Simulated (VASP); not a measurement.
# B2N (P4/mmm) in VASP: a series of runs

B2N is run at these levels: PBE; tasks: relaxation of cell and atoms.

Program: VASP 6.6.1. These are calculated values, not measurements. Logs are shortened: lines on timing, memory, paths and dates and some standing lists are left out, and cuts for length are marked.

**1. The cell of the first run**

The structure is tetragonal, space group P4/mmm (No. 123). Conventional cell: a = 2.356 Å, b = 2.356 Å, c = 5.414 Å, α = 90.00°, β = 90.00°, γ = 90.00°. Within 2.4 Å of B (site symmetry 4mm) lie 5 B at 1.73 to 2.36 Å and 1 N at 1.84 Å. Within 2.4 Å of N (site symmetry 4/mmm) lie 2 B at 1.84 Å and 4 N at 2.36 Å.

The cell was generated, and may not be a known phase.

**2. Relaxation of cell and atoms, PBE**

The input, INCAR:

```
PREC     = Accurate       # precision mode
ENCUT    = 600            # plane-wave cutoff, eV
EDIFF    = 1E-7           # SCF threshold, eV
ISMEAR   = 0              # smearing method
SIGMA    = 0.2            # smearing width, eV
LREAL    = False          # projectors in reciprocal space
LASPH    = True           # aspherical terms in the spheres
NELM     = 120            # most SCF steps
ALGO     = Normal         # electronic algorithm
ISIF     = 3              # what is computed and relaxed
LWAVE    = False          # write WAVECAR
LCHARG   = False          # write CHGCAR
GGA      = PE             # functional
IBRION   = 2              # ionic algorithm
NSW      = 36             # ionic steps
EDIFFG   = -0.08          # ionic threshold
GGA_COMPAT= False        
NELMIN   = 4
```

The input, KPOINTS:

```
regular mesh
0
Gamma
  8 8 4
```

The input, POSCAR:

```
B2N
1.0
    2.3555308500      0.0000000000      0.0000000000
    0.0000000000      2.3555308500      0.0000000000
    0.0000000000      0.0000000000      5.4143346200
B N
2 1
Direct
    0.0000000000      0.0000000000      0.8398375200
    0.0000000000      0.0000000000      0.1601624800
    0.0000000000      0.0000000000      0.5000000000
```

Potentials or basis: VASP PAW PBE potentials, release 64 (B, N).

Command:

```bash
cat potpaw_PBE.64/B/POTCAR potpaw_PBE.64/N/POTCAR > POTCAR
mpirun -np 1 vasp_std > vasp.out
```

OUTCAR:

```text
PREC = Accurate
   ENCUT = 600
   EDIFF = 1E-7
   ISMEAR = 0
   LREAL = False
   LASPH = True
   NELM = 120
   ISIF = 3
   GGA = PE
   IBRION = 2
   NSW = 36
   EDIFFG = -0.08
   NELMIN = 4

 ion  position               nearest neighbor table
   1  0.000  0.000  0.840-   2 1.73   3 1.84
   2  0.000  0.000  0.160-   1 1.73   3 1.84
   3  0.000  0.000  0.500-   1 1.84   2 1.84

  LATTYP: Found a simple tetragonal cell.
 ALAT       =     2.3555308500
 C/A-ratio  =     2.2985623899

  Lattice vectors:

 A1 = (   2.3555308500,   0.0000000000,   0.0000000000)
 A2 = (   0.0000000000,   2.3555308500,   0.0000000000)
 A3 = (   0.0000000000,   0.0000000000,   5.4143346200)

Analysis of symmetry for initial positions (statically):
=====================================================================
 Subroutine PRICEL returns:
 Original cell was already a primitive cell.

 Routine SETGRP: Setting up the symmetry group for a
 simple tetragonal supercell.

 Subroutine GETGRP returns: Found 16 space group operations
 (whereof 16 operations were pure point group operations)
 out of a pool of 16 trial point group operations.

The static configuration has the point symmetry D_4h.

Analysis of symmetry for dynamics (positions and initial velocities):
=====================================================================
 Subroutine PRICEL returns:
 Original cell was already a primitive cell.

 Routine SETGRP: Setting up the symmetry group for a
 simple tetragonal supercell.

 Subroutine GETGRP returns: Found 16 space group operations
 (whereof 16 operations were pure point group operations)
 out of a pool of 16 trial point group operations.

The dynamic configuration has the point symmetry D_4h.

 Subroutine INISYM returns: Found 16 space group operations
 (whereof 16 operations are pure point group operations),
 and found     1 'primitive' translations

----------------------------------------------------------------------------------------

                                     Primitive cell

  volume of cell :      30.0416

  direct lattice vectors                    reciprocal lattice vectors
     2.355530850  0.000000000  0.000000000     0.424532754  0.000000000  0.000000000
     0.000000000  2.355530850  0.000000000     0.000000000  0.424532754  0.000000000
     0.000000000  0.000000000  5.414334620     0.000000000  0.000000000  0.184694902

  length of vectors
     2.355530850  2.355530850  5.414334620     0.424532754  0.424532754  0.184694902

  position of ions in fractional coordinates (direct lattice)
     0.000000000  0.000000000  0.839837520
     0.000000000  0.000000000  0.160162480
     0.000000000  0.000000000  0.500000000

  ion indices of the primitive-cell ions
   primitive index   ion index
                 1           1
                 2           2
                 3           3

----------------------------------------------------------------------------------------

 KPOINTS: regular mesh

Automatic generation of k-mesh.
 Grid dimensions read from file:
 generate k-points for:    8    8    4

 Generating k-lattice:

  Cartesian coordinates                     Fractional coordinates (reciprocal lattice)
     0.053066594  0.000000000  0.000000000     0.125000000  0.000000000  0.000000000
     0.000000000  0.053066594  0.000000000     0.000000000  0.125000000  0.000000000
     0.000000000  0.000000000  0.046173725     0.000000000  0.000000000  0.250000000

  Length of vectors
     0.053066594  0.053066594  0.046173725

  Shift w.r.t. Gamma in fractional coordinates (k-lattice)
     0.000000000  0.000000000  0.000000000

 Subroutine IBZKPT returns following result:
 ===========================================

 Found     45 irreducible k-points:

 Following reciprocal coordinates:
            Coordinates               Weight
  0.000000  0.000000  0.000000      1.000000
  0.125000  0.000000  0.000000      4.000000
  0.250000  0.000000  0.000000      4.000000
  0.375000  0.000000  0.000000      4.000000
  0.500000  0.000000  0.000000      2.000000
  0.125000  0.125000  0.000000      4.000000
[... 16 lines left out ...]
  0.375000  0.125000  0.250000     16.000000
  0.500000  0.125000  0.250000      8.000000
 [... further k-points ...]
   k-points           NKPTS =     45   k-points in BZ     NKDIM =     45   number of bands    NBANDS=      9
   number of dos      NEDOS =    301   number of ions     NIONS =      3
   total plane-waves  NPLWV =  19200
   dimension x,y,z NGX =    20 NGY =   20 NGZ =   48
   dimension x,y,z NGXF=    40 NGYF=   40 NGZF=   96
   ions per type =               2   1
   NGX,Y,Z   is equivalent  to a cutoff of  14.12, 14.12, 14.74 a.u.
   NGXF,Y,Z  is equivalent  to a cutoff of  28.23, 28.23, 29.48 a.u.
 SYSTEM =  unknown system
   PREC   = accura    normal or accurate (medium, high low for compatibility)
   ISTART =      0    job   : 0-new  1-cont  2-samecut
   ICHARG =      2    charge: 1-file 2-atom 10-const
   ISPIN  =      1    spin polarized calculation?
   LNONCOLLINEAR =      F non collinear calculations
   LSORBIT =      F    spin-orbit coupling
   LASPH  =      T    aspherical Exc in radial PAW
   ENCUT  =  600.0 eV  44.10 Ry    6.64 a.u.   4.70  4.70 10.81*2*pi/ulx,y,z
   NELM   =    120;   NELMIN=  4; NELMDL= -5     # of ELM steps
   EDIFF  = 0.1E-06   stopping-criterion for ELM
   LREAL  =      F    real-space projection
   EDIFFG = -.8E-01   stopping-criterion for IOM
   NSW    =     36    number of steps for IOM
   IBRION =      2    ionic relax: 0-MD 1-quasi-New 2-CG
   NFREE  =      1    steps in history (QN), initial steepest desc. (CG)
   ISIF   =      3    stress and relaxation
   ISYM   =      2    0-nonsym 1-usesym 2-fastsym
   POTIM  = 0.5000    time-step for ionic-motion
   TEBEG  =    0.0;   TEEND  =   0.0 temperature during run
   PSTRESS=    0.0 pullay stress
   NELECT =      11.0000    total number of electrons
   NUPDOWN=      -1.0000    fix difference up-down
   EMIN   =  10.00;   EMAX   =-10.00  energy-range for DOS
   EFERMI =   0.00;   METHOD = LEGACY
   ISMEAR =     0;   SIGMA  =   0.20  broadening in eV -4-tet -1-fermi 0-gaus
   EFERMI_NEDOS =   21; number of points for ismear=-14 and -15
   IALGO  =     38    algorithm
   IMIX   =      4    mixing-type and parameters
     AMIX     =   0.40;   BMIX     =  1.00
     AMIX_MAG =   1.60;   BMIX_MAG =  1.00
  volume/ion in A,a.u.               =      10.01        67.58
  Fermi-wavevector in a.u.,A,eV,Ry     =   1.171201  2.213249 18.663277  1.371712
  Thomas-Fermi vector in A             =   2.307648
   LORBIT       =      0    0 simple, 1 ext, 2 COOP (PROOUT), +10 PAW based schemes
   GGA     = PE    functional components
   LHFCALC =     F    Hartree Fock is set to
   AEXX    =    0.0000 exact exchange contribution
   IVDW    =     0    specifies the selected vdW correction
   LEPSILON=     F    determine dielectric tensor
   LRPA    =     F    only Hartree local field effects (RPA)
 conjugate gradient relaxation of ions
 non-spin polarized calculation
 Gauss-broadening in eV      SIGMA  =   0.20
  energy-cutoff  :      600.00
  volume of cell :       30.04
 maximum number of plane-waves:      1022
 NGX is ok and might be reduce to    20
   NGX =  9   NGY =  9   NGZ = 21

--------------------------------------- Ionic step        1  -------------------------------------------

 number of electron      11.0000000 magnetization

 Free energy of the ion-electron system (eV)
  ---------------------------------------------------
  ext. energy  EPLUGINS =         0.00000000
  ---------------------------------------------------
  free energy    TOTEN  =       -15.46843463 eV

  energy without entropy =      -15.44085824  energy(sigma->0) =      -15.45464644

------------------------ aborting loop because EDIFF is reached ----------------------------------------

  FORCE on cell =-STRESS in cart. coord.  units (eV):
  Direction    XX          YY          ZZ          XY          YZ          ZX
  --------------------------------------------------------------------------------------
  -------------------------------------------------------------------------------------
  Total       -5.1745849     -5.1745849    -10.9898740      0.0000000      0.0000000     -0.0000000
  in kB     -275.9709768   -275.9709768   -586.1119935      0.0000000      0.0000000     -0.0000000
  external PRESSURE =    -379.3513157 kB  Pullay stress =       0.0000000 kB
[... 92 lines left out ...]
  FREE ENERGIE OF THE ION-ELECTRON SYSTEM (eV)
  ---------------------------------------------------
  free  energy   TOTEN  =       -17.7892478176 eV

  energy  without entropy=      -17.7594176093  energy(sigma->0) =      -17.77433271

 E-fermi :   4.0967     XC(G=0): -10.6746

 val. band max:        3.9002091619   @ k =   0.2500   0.0000   0.5000
 cond. band min:       4.1210329723   @ k =   0.2500   0.1250   0.5000
 fundamental gap:      0.2208238105
 Fermi energy:         4.0967416667

 k-point     1 :       0.0000    0.0000    0.0000
  band No.  band energies     occupation
      1     -14.4011      2.00000
      2      -6.3660      2.00000
      3      -5.3747      2.00000
      4       2.1281      2.00000
      5       2.1281      2.00000
      6       9.7158      0.00000
      7      12.4687      0.00000
      8      12.4687      0.00000
      9      13.4494      0.00000
[... 265 lines left out ...]
 k-point    24 :       0.5000    0.1250    0.2500
  band No.  band energies     occupation
      1     -12.7675      2.00000
      2      -5.4222      2.00000
      3      -3.3726      2.00000
      4      -2.2001      2.00000
      5       1.8395      2.00000
      6       2.2115      2.00000
      7       9.5099      0.00000
      8       9.7452      0.00000
      9      13.0737      0.00000

 [... further k-points ...]

[... ionic steps 4 to 13 ...]

--------------------------------------- Ionic step       14  -------------------------------------------

 number of electron      10.9999996 magnetization

------------------------ aborting loop because EDIFF is reached ----------------------------------------

  FORCE on cell =-STRESS in cart. coord.  units (eV):
  Direction    XX          YY          ZZ          XY          YZ          ZX
  --------------------------------------------------------------------------------------
  -------------------------------------------------------------------------------------
  Total        0.4597455      0.4597455     -0.3703426      0.0000000      0.0000000      0.0000000
  in kB       20.5774032     20.5774032    -16.5758887      0.0000000      0.0000000      0.0000000
  external PRESSURE =       8.1929726 kB  Pullay stress =       0.0000000 kB
[... 59 lines left out ...]
  energy  without entropy=      -21.1156373133  energy(sigma->0) =      -21.12214083

--------------------------------------- Ionic step       16  -------------------------------------------

 number of electron      10.9999999 magnetization

 Free energy of the ion-electron system (eV)
  ---------------------------------------------------
  ext. energy  EPLUGINS =         0.00000000
  ---------------------------------------------------
  free energy    TOTEN  =       -21.13617755 eV

  energy without entropy =      -21.12282406  energy(sigma->0) =      -21.12950081

 E-fermi :   1.4990     XC(G=0):  -9.0158

 val. band max:        1.4181311113   @ k =   0.2500   0.2500   0.5000
 cond. band min:       1.5620554240   @ k =   0.5000   0.5000   0.2500
 fundamental gap:      0.1439243127
 Fermi energy:         1.4989590783

 k-point     1 :       0.0000    0.0000    0.0000
  band No.  band energies     occupation
      1     -15.5805      2.00000
      2      -7.9408      2.00000
      3      -6.7628      2.00000
      4      -1.3354      2.00000
      5      -1.3354      2.00000
      6       7.2078      0.00000
      7       7.2078      0.00000
      8       7.6832      0.00000
      9       7.8778      0.00000
[... 265 lines left out ...]
 k-point    24 :       0.5000    0.1250    0.2500
  band No.  band energies     occupation
      1     -14.9617      2.00000
      2      -7.8088      2.00000
      3      -4.9318      2.00000
      4      -4.1234      2.00000
      5      -1.1896      2.00000
      6       0.5420      2.00000
      7       4.8147      0.00000
      8       7.5846      0.00000
      9       9.2115      0.00000

 [... further k-points ...]

------------------------ aborting loop because EDIFF is reached ----------------------------------------

  FORCE on cell =-STRESS in cart. coord.  units (eV):
  Direction    XX          YY          ZZ          XY          YZ          ZX
  --------------------------------------------------------------------------------------
  -------------------------------------------------------------------------------------
  Total        0.0146468      0.0146468      0.0992417      0.0000000      0.0000000      0.0000000
  in kB        0.6325761      0.6325761      4.2861199      0.0000000      0.0000000      0.0000000
  external PRESSURE =       1.8504240 kB  Pullay stress =       0.0000000 kB
[... 18 lines left out ...]
  FREE ENERGIE OF THE ION-ELECTRON SYSTEM (eV)
  ---------------------------------------------------
  free  energy   TOTEN  =       -21.1361775503 eV

  energy  without entropy=      -21.1228240611  energy(sigma->0) =      -21.12950081

 reached required accuracy - stopping structural energy minimisation
```

Wall time 2.2 min (1 thread of Intel Xeon (Emerald Rapids), shared host); peak memory 0.16 GiB.

What came out:

```yaml
Free_energy: -21.1362 eV
Relaxed_volume: 12.37 Å³/atom
Relaxed_cell: a = 2.977 Å, b = 2.977 Å, c = 4.185 Å, α = 90.00°, β = 90.00°, γ = 90.00°
Space_group_after_relaxing_to_0.1_Å: P4/mmm (No. 123)
Pressure_after_relaxing: 0.2 GPa
Largest_force_after_relaxing: 0.054 eV/Å
Band_gap_on_the_k_mesh: zero (an odd number of electrons rules out a gap without spin polarisation)
```

Forces in eV/Å, atoms in the order of the input:
```
B    0.000  0.000  0.054
B    0.000  0.000 -0.054
N    0.000  0.000  0.000
```

Stress tensor (GPa, compression positive):
```
0.06 0.00 0.00
0.00 0.06 0.00
0.00 0.00 0.43
```

Final structure:
```
B N
1.0
     2.97735    0.00000    0.00000
     0.00000    2.97735    0.00000
     0.00000    0.00000    4.18486
B N
2 1
Cartesian
  0.0000 0.0000 3.3973
  2.9774 2.9774 0.7876
  0.0000 0.0000 2.0924
```

Levels at points of the mesh, in eV from the Fermi level:
| k point | band 2 | band 3 | band 4 | band 5 | band 6 | band 7 | band 8 | band 9 |
| --- | --- | --- | --- | --- | --- | --- | --- | --- |
| (0.00, 0.00, 0.00) | -9.44 | -8.26 | -2.83 | -2.83 | 5.71 | 5.71 | 6.18 | 6.38 |
| (0.50, 0.00, 0.00) | -9.02 | -6.97 | -6.14 | -2.49 | 1.53 | 2.83 | 6.27 | 9.01 |
| (0.50, 0.50, 0.00) | -8.68 | -5.82 | -5.28 | -5.28 | 2.60 | 2.60 | 3.88 | 3.88 |
| (0.00, 0.00, 0.50) | -10.63 | -6.78 | -2.29 | -2.29 | 2.37 | 2.37 | 3.83 | 8.43 |
| (0.50, 0.00, 0.50) | -9.66 | -6.14 | -5.05 | -2.71 | -2.00 | 3.01 | 6.93 | 8.23 |
| (0.50, 0.50, 0.50) | -8.98 | -5.40 | -4.37 | -4.37 | -1.41 | -1.41 | 7.33 | 8.29 |

Caveat: the volume moved by over 15 % at a fixed basis, so the end points are rough; this functional lacks dispersion, which binds layers or chains, so the pressure and a relaxed spacing across them are unreliable; an odd number of electrons without spin polarisation forces a metal; a magnetic or distorted state may lie lower; the relaxation stopped at a loose force limit of 0.08 eV/Å, so its end isn't a converged minimum.

[end of part 1 of 2]

The gap in the log of VASP goes by the Fermi energy; the results here count the filled bands.